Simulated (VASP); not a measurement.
Set up this calculation in VASP 6.6.1, as the native input.

```
Task                   : single point
Functional             : PBE
Potentials or basis    : VASP PAW PBE potentials, release 64 (Si, Sb, Te)
Cutoff                 : 500 eV
k mesh                 : 4 × 4 × 2
Occupations            : gaussian, width 0.2 eV
Spin                   : no spin polarisation
Dipole correction      : no
Further INCAR settings : ALGO = Normal; EDIFF = 1e-06; NBANDS = 23
```

The structure of Si3Sb2Te lies in POSCAR:

```
Si3Sb2Te
1.0
    4.8169946640      0.0000000032      0.0000000000
   -2.4084973348      4.1716397473      0.0000000000
    0.0000000000      0.0000000000      6.3706202088
Si Sb Te
3 2 1
Direct
    0.6666666667      0.3333333333      0.5000000000
    0.0000000000      0.0000000000      0.0000000000
    0.0000000000      0.0000000000      0.5000000000
    0.3333333333      0.6666666667      0.2697429030
    0.3333333333      0.6666666667      0.7302570970
    0.6666666667      0.3333333333      0.0000000000
```

The cell was generated, and may not be a known phase.

These files were run (other wordings do the same):

INCAR

```
SYSTEM = Si3Sb2Te
PREC     = Accurate       ! precision mode
ENCUT    = 500            ! plane-wave cutoff, eV
EDIFF    = 1E-6           ! SCF threshold, eV
ISMEAR   = 0              ! smearing method
SIGMA    = 0.2            ! smearing width, eV
LREAL    = .FALSE.        ! projectors in reciprocal space
LASPH    = .TRUE.         ! aspherical terms in the spheres
NELM     = 120            ! most SCF steps
ALGO     = Normal         ! electronic algorithm
ISIF     = 2              ! what is computed and relaxed
LWAVE    = .FALSE.        ! write WAVECAR
LCHARG   = .TRUE.         ! write CHGCAR
GGA      = PE             ! functional
LELF     = .TRUE.         ! ELF
LVHAR    = .TRUE.       
NBANDS   = 23             ! bands
GGA_COMPAT= .FALSE.
```

KPOINTS

```
regular mesh
0
G
  4 4 2
  0 0 0
```

Potentials or basis: VASP PAW PBE potentials, release 64 (Si, Sb, Te).

Command:

```bash
$ cat potpaw_PBE.64/Si/POTCAR potpaw_PBE.64/Sb/POTCAR potpaw_PBE.64/Te/POTCAR > POTCAR
$ mpirun -np 1 vasp_std > vasp.out
```

Results of the run:

- Pressure: 0.0 GPa
- Largest force: 0.055 eV/Å
- Band gap on the k mesh: zero (bands 14 and 15 overlap by 3.47 eV)

Caveat: the k points lie up to 0.49 Å⁻¹ apart, too coarse for converged energies and pressures of a metal; spin-orbit coupling is left out, which moves the levels of the heavy elements.

Run time: 38 s on 1 thread of Intel Xeon 8481C, on a shared host, peak memory 0.25 GiB.
